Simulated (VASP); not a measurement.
# Rh6N in VASP: single point with PBE+D3(BJ)

Aim: the single point of Rh6N with PBE+D3(BJ).

Everything below comes from runs of VASP 6.6.1. Logs are shortened: lines on timing, memory, paths and dates and some standing lists are left out, and cuts for length are marked.

## 1. The cell of the first run

The cell holds a slab with vacuum, 14 atoms: a = 5.365 Å, b = 5.365 Å, c = 22.487 Å, α = 90.00°, β = 90.00°, γ = 90.00°.

## 2. Single point, PBE+D3(BJ)

INCAR

```
SYSTEM = Rh6N
PREC = Accurate
ENCUT = 520
EDIFF = 1E-6
ISMEAR = 0
SIGMA = 0.1
LREAL = .FALSE.
LASPH = .TRUE.
NELM = 120
ALGO = Normal
ISIF = 2
LWAVE = .FALSE.
LCHARG = .FALSE.
LDIPOL = .TRUE.
IDIPOL = 3
DIPOL = 0.5 0.5 0.299
GGA = PE
IVDW = 12
NBANDS = 108
GGA_COMPAT = .FALSE.
NELMDL = -8
```

KPOINTS

```
regular mesh
0
G
  5 5 1
  0 0 0
```

POSCAR

```
Rh6N
1.0
    5.3647949778      0.0000000000      0.0000000000
    0.0000000000      5.3647949778      0.0000000000
    0.0000000000      0.0000000000     22.4873114942
Rh N
12 2
Direct
    0.2500000000      0.2500000000      0.1778780892
    0.2500000000      0.7500000000      0.1778780892
    0.7500000000      0.2500000000      0.1778780892
    0.7500000000      0.7500000000      0.1778780892
    0.0000000000      0.0000000000      0.2598716237
    0.0000000000      0.5000000000      0.2598716237
    0.5000000000      0.0000000000      0.2598716237
    0.5000000000      0.5000000000      0.2598716237
    0.2500000000      0.2500000000      0.3418510699
    0.2500000000      0.7500000000      0.3418510699
    0.7500000000      0.2500000000      0.3418510699
    0.7500000000      0.7500000000      0.3418510699
    0.2500000000      0.4166666667      0.5063883024
    0.2500000000      0.4166666667      0.5553047770
```

Potentials or basis: VASP PAW PBE potentials, release 64 (Rh_pv, N).

Command:

```
$ cat potpaw_PBE.64/Rh_pv/POTCAR potpaw_PBE.64/N/POTCAR > POTCAR
$ mpirun -np 1 vasp_std > vasp.out
```

OUTCAR:

```text
SYSTEM = Rh6N
   PREC = Accurate
   ENCUT = 520
   EDIFF = 1E-6
   ISMEAR = 0
   LREAL = .FALSE.
   LASPH = .TRUE.
   NELM = 120
   ISIF = 2
   GGA = PE
   IVDW = 12
   NELMDL = -8
 IVDW          = 12

 ion  position               nearest neighbor table
   1  0.250  0.250  0.178-   5 2.65   6 2.65   7 2.65   8 2.65   2 2.68   3 2.68   2 2.68   3 2.68

   2  0.250  0.750  0.178-   5 2.65   6 2.65   7 2.65   8 2.65   1 2.68   4 2.68   1 2.68   4 2.68

   3  0.750  0.250  0.178-   5 2.65   6 2.65   7 2.65   8 2.65   1 2.68   4 2.68   4 2.68   1 2.68
[... 15 lines left out ...]
  11  0.750  0.250  0.342-   5 2.65   6 2.65   7 2.65   8 2.65   9 2.68  12 2.68  12 2.68   9 2.68

  12  0.750  0.750  0.342-   5 2.65   6 2.65   7 2.65   8 2.65  10 2.68  11 2.68  11 2.68  10 2.68

  13  0.250  0.417  0.506-  14 1.10
  14  0.250  0.417  0.555-  13 1.10

  LATTYP: Found a simple tetragonal cell.
 ALAT       =     5.3647949778
 C/A-ratio  =     4.1916441518

  Lattice vectors:

 A1 = (   5.3647949778,   0.0000000000,   0.0000000000)
 A2 = (   0.0000000000,   5.3647949778,   0.0000000000)
 A3 = (   0.0000000000,   0.0000000000,  22.4873114942)

Analysis of symmetry for initial positions (statically):
=====================================================================
 Subroutine PRICEL returns:
 Original cell was already a primitive cell.

 Routine SETGRP: Setting up the symmetry group for a
 simple tetragonal supercell.

 Subroutine GETGRP returns: Found  2 space group operations
 (whereof  1 operations were pure point group operations)
 out of a pool of 16 trial point group operations.

The static configuration has the point symmetry C_1 .
 The point group associated with its full space group is C_1h.

Analysis of symmetry for dynamics (positions and initial velocities):
=====================================================================
 Subroutine PRICEL returns:
 Original cell was already a primitive cell.

 Routine SETGRP: Setting up the symmetry group for a
 simple tetragonal supercell.

 Subroutine GETGRP returns: Found  2 space group operations
 (whereof  1 operations were pure point group operations)
 out of a pool of 16 trial point group operations.

The dynamic configuration has the point symmetry C_1 .
 The point group associated with its full space group is C_1h.

 Subroutine INISYM returns: Found  2 space group operations
 (whereof  1 operations are pure point group operations),
 and found     1 'primitive' translations

----------------------------------------------------------------------------------------

                                     Primitive cell

  volume of cell :     647.2079

  direct lattice vectors                    reciprocal lattice vectors
     5.364794978  0.000000000  0.000000000     0.186400413  0.000000000  0.000000000
     0.000000000  5.364794978  0.000000000     0.000000000  0.186400413  0.000000000
     0.000000000  0.000000000 22.487311494     0.000000000  0.000000000  0.044469522

  length of vectors
     5.364794978  5.364794978 22.487311494     0.186400413  0.186400413  0.044469522

  position of ions in fractional coordinates (direct lattice)
     0.250000000  0.250000000  0.177878089
     0.250000000  0.750000000  0.177878089
     0.750000000  0.250000000  0.177878089
     0.750000000  0.750000000  0.177878089
     0.000000000  0.000000000  0.259871624
     0.000000000  0.500000000  0.259871624
     0.500000000  0.000000000  0.259871624
     0.500000000  0.500000000  0.259871624
     0.250000000  0.250000000  0.341851070
     0.250000000  0.750000000  0.341851070
     0.750000000  0.250000000  0.341851070
     0.750000000  0.750000000  0.341851070
     0.250000000  0.416666667  0.506388302
     0.250000000  0.416666667  0.555304777

  ion indices of the primitive-cell ions
   primitive index   ion index
                 1           1
                 2           2
                 3           3
                 4           4
                 5           5
                 6           6
                 7           7
                 8           8
                 9           9
                10          10
                11          11
                12          12
                13          13
                14          14

----------------------------------------------------------------------------------------

 KPOINTS: regular mesh

Automatic generation of k-mesh.
 Grid dimensions read from file:
 generate k-points for:    5    5    1

 Generating k-lattice:

  Cartesian coordinates                     Fractional coordinates (reciprocal lattice)
     0.037280083  0.000000000  0.000000000     0.200000000  0.000000000  0.000000000
     0.000000000  0.037280083  0.000000000     0.000000000  0.200000000  0.000000000
     0.000000000  0.000000000  0.044469522     0.000000000  0.000000000  1.000000000

  Length of vectors
     0.037280083  0.037280083  0.044469522

  Shift w.r.t. Gamma in fractional coordinates (k-lattice)
     0.000000000  0.000000000  0.000000000

 Subroutine IBZKPT returns following result:
 ===========================================

 Found      9 irreducible k-points:

 Following reciprocal coordinates:
            Coordinates               Weight
  0.000000  0.000000  0.000000      1.000000
  0.200000  0.000000  0.000000      2.000000
  0.000000  0.200000  0.000000      2.000000
  0.400000  0.000000  0.000000      2.000000
  0.000000  0.400000  0.000000      2.000000
  0.200000  0.200000  0.000000      4.000000
  0.400000  0.200000  0.000000      4.000000
 -0.200000  0.400000  0.000000      4.000000
  0.400000  0.400000  0.000000      4.000000
   k-points           NKPTS =      9   k-points in BZ     NKDIM =      9   number of bands    NBANDS=    108
   number of dos      NEDOS =    301   number of ions     NIONS =     14
   total plane-waves  NPLWV = 268800
   dimension x,y,z NGX =    40 NGY =   40 NGZ =  168
   dimension x,y,z NGXF=    80 NGYF=   80 NGZF=  336
   ions per type =              12   2
   NGX,Y,Z   is equivalent  to a cutoff of  12.40, 12.40, 12.42 a.u.
   NGXF,Y,Z  is equivalent  to a cutoff of  24.79, 24.79, 24.84 a.u.
 SYSTEM =  Rh6N
   PREC   = accura    normal or accurate (medium, high low for compatibility)
   ISTART =      0    job   : 0-new  1-cont  2-samecut
   ICHARG =      2    charge: 1-file 2-atom 10-const
   ISPIN  =      1    spin polarized calculation?
   LNONCOLLINEAR =      F non collinear calculations
   LSORBIT =      F    spin-orbit coupling
   LASPH  =      T    aspherical Exc in radial PAW
   ENCUT  =  520.0 eV  38.22 Ry    6.18 a.u.   9.97  9.97 41.81*2*pi/ulx,y,z
   NELM   =    120;   NELMIN=  2; NELMDL= -8     # of ELM steps
   EDIFF  = 0.1E-05   stopping-criterion for ELM
   LREAL  =      F    real-space projection
   EDIFFG = 0.1E-04   stopping-criterion for IOM
   NSW    =      0    number of steps for IOM
   IBRION =     -1    ionic relax: 0-MD 1-quasi-New 2-CG
   NFREE  =      0    steps in history (QN), initial steepest desc. (CG)
   ISIF   =      2    stress and relaxation
   ISYM   =      2    0-nonsym 1-usesym 2-fastsym
   POTIM  = 0.5000    time-step for ionic-motion
   TEBEG  =    0.0;   TEEND  =   0.0 temperature during run
   PSTRESS=    0.0 pullay stress
   NELECT =     190.0000    total number of electrons
   NUPDOWN=      -1.0000    fix difference up-down
   EMIN   =  10.00;   EMAX   =-10.00  energy-range for DOS
   EFERMI =   0.00;   METHOD = LEGACY
   ISMEAR =     0;   SIGMA  =   0.10  broadening in eV -4-tet -1-fermi 0-gaus
   EFERMI_NEDOS =   21; number of points for ismear=-14 and -15
   IALGO  =     38    algorithm
   IMIX   =      4    mixing-type and parameters
     AMIX     =   0.40;   BMIX     =  1.00
     AMIX_MAG =   1.60;   BMIX_MAG =  1.00
  volume/ion in A,a.u.               =      46.23       311.97
  Fermi-wavevector in a.u.,A,eV,Ry     =   1.088040  2.056097 16.106992  1.183831
  Thomas-Fermi vector in A             =   2.224213
   LORBIT       =      0    0 simple, 1 ext, 2 COOP (PROOUT), +10 PAW based schemes
   GGA     = PE    functional components
   LHFCALC =     F    Hartree Fock is set to
   AEXX    =    0.0000 exact exchange contribution
   IVDW    =    12    specifies the selected vdW correction
   LEPSILON=     F    determine dielectric tensor
   LRPA    =     F    only Hartree local field effects (RPA)
 non-spin polarized calculation
 Gauss-broadening in eV      SIGMA  =   0.10
  energy-cutoff  :      520.00
  volume of cell :      647.21
 maximum number of plane-waves:     17455
   NGX = 19   NGY = 19   NGZ = 83

 dipolmoment           0.000000      0.000000      0.045163 electrons x Angstroem

 number of electron     190.0000010 magnetization

 dipolmoment           0.000000      0.000000     -0.008700 electrons x Angstroem

 Free energy of the ion-electron system (eV)
  ---------------------------------------------------
  ext. energy  EPLUGINS =         0.00000000
  ---------------------------------------------------
  free energy    TOTEN  =       -95.39740970 eV

  energy without entropy =      -95.29709381  energy(sigma->0) =      -95.34725175

 E-fermi :  -0.3407     XC(G=0):  -4.9894

 val. band max:       -0.3407636599   @ k =   0.2000   0.0000   0.0000
 cond. band min:      -0.3403892040   @ k =   0.0000   0.2000   0.0000
 fundamental gap:      0.0003744559
 Fermi energy:        -0.3407385267

 k-point     1 :       0.0000    0.0000    0.0000
  band No.  band energies     occupation
      1     -47.4264      2.00000
      2     -47.4257      2.00000
      3     -47.3679      2.00000
      4     -47.3678      2.00000
      5     -47.2359      2.00000
      6     -47.2222      2.00000
[... 979 lines left out ...]
    106       0.6542      0.00000
    107       1.5002      0.00000
 [bands above 107 left out]

------------------------ aborting loop because EDIFF is reached ----------------------------------------

 vacuum level on the upper side and lower side of the slab       (xc-potential included)        -0.161        -0.108

 Edisp (eV)   -4.92367

 E8    (eV) :    -2.3059

  FORCE on cell =-STRESS in cart. coord.  units (eV):
  Direction    XX          YY          ZZ          XY          YZ          ZX
  --------------------------------------------------------------------------------------
  -------------------------------------------------------------------------------------
  Total      -8.19280    -8.18629     1.69170     0.00000    -0.01960     0.00000
  in kB     -20.28145   -20.26534     4.18783     0.00000    -0.04852     0.00000
  external pressure =      -12.12 kB  Pullay stress =        0.00 kB

 VOLUME and BASIS-vectors are now :
 -----------------------------------------------------------------------------
  energy-cutoff  :      520.00
  volume of cell :      647.21
      direct lattice vectors                 reciprocal lattice vectors
     5.364794978  0.000000000  0.000000000     0.186400413  0.000000000  0.000000000
     0.000000000  5.364794978  0.000000000     0.000000000  0.186400413  0.000000000
     0.000000000  0.000000000 22.487311494     0.000000000  0.000000000  0.044469522

 POSITION                                       TOTAL-FORCE (eV/Angst)
 -----------------------------------------------------------------------------------
      1.34120      1.34120      4.00000         0.000000      0.000760      0.017111
      1.34120      4.02360      4.00000         0.000000     -0.000431      0.014810
      4.02360      1.34120      4.00000         0.000000     -0.002371      0.015113
      4.02360      4.02360      4.00000         0.000000      0.002947      0.017423
      0.00000      0.00000      5.84381         0.003680      0.000530     -0.002727
      0.00000      2.68240      5.84381        -0.003307      0.000521     -0.003719
      2.68240      0.00000      5.84381        -0.003680      0.000530     -0.002727
      2.68240      2.68240      5.84381         0.003307      0.000521     -0.003719
      1.34120      1.34120      7.68731         0.000000     -0.008305      0.021217
      1.34120      4.02360      7.68731         0.000000      0.009739     -0.007388
      4.02360      1.34120      7.68731         0.000000      0.001970     -0.010210
      4.02360      4.02360      7.68731         0.000000     -0.002696      0.000045
      1.34120      2.23533     11.38731         0.000000     -0.005232     -2.163184
      1.34120      2.23533     12.48731         0.000000      0.001517      2.107956
 -----------------------------------------------------------------------------------
    total drift:                                0.000000      0.000072     -0.000741

  FREE ENERGIE OF THE ION-ELECTRON SYSTEM (eV)
  ---------------------------------------------------
  free  energy   TOTEN  =      -100.3210815027 eV

  energy  without entropy=     -100.2207656158  energy(sigma->0) =     -100.27092356

 vacuum level on the upper side and lower side of the slab         4.449         4.505
```

Wall time 55 min (1 thread of Intel Xeon 8259CL, shared host); peak memory 0.83 GiB.

Results:

* Free energy: -100.3211 eV
* Largest force: 2.163 eV/Å
* Band gap on the k mesh: zero (bands 95 and 96 overlap by 0.70 eV)
* Dispersion energy per atom: -0.352 eV

Forces in eV/Å, atoms in the order of the input:
```
Rh   0.000  0.001  0.017
Rh   0.000  0.000  0.015
Rh   0.000 -0.002  0.015
Rh   0.000  0.003  0.017
Rh   0.004  0.001 -0.003
Rh  -0.003  0.001 -0.004
Rh  -0.004  0.001 -0.003
Rh   0.003  0.001 -0.004
Rh   0.000 -0.008  0.021
Rh   0.000  0.010 -0.007
Rh   0.000  0.002 -0.010
Rh   0.000 -0.003  0.000
N    0.000 -0.005 -2.163
N    0.000  0.002  2.108
```

Levels at points of the mesh, in eV from the Fermi level:
| k point | band 91 | band 92 | band 93 | band 94 | band 95 | band 96 | band 97 | band 98 | band 99 | band 100 |
| --- | --- | --- | --- | --- | --- | --- | --- | --- | --- | --- |
| (0.00, 0.00, 0.00) | 0.13 | 0.26 | 0.32 | 0.33 | 0.33 | 0.37 | 0.56 | 0.56 | 0.68 | 0.71 |

Caveat: the standard files for N, O and F lose accuracy on very short bonds.
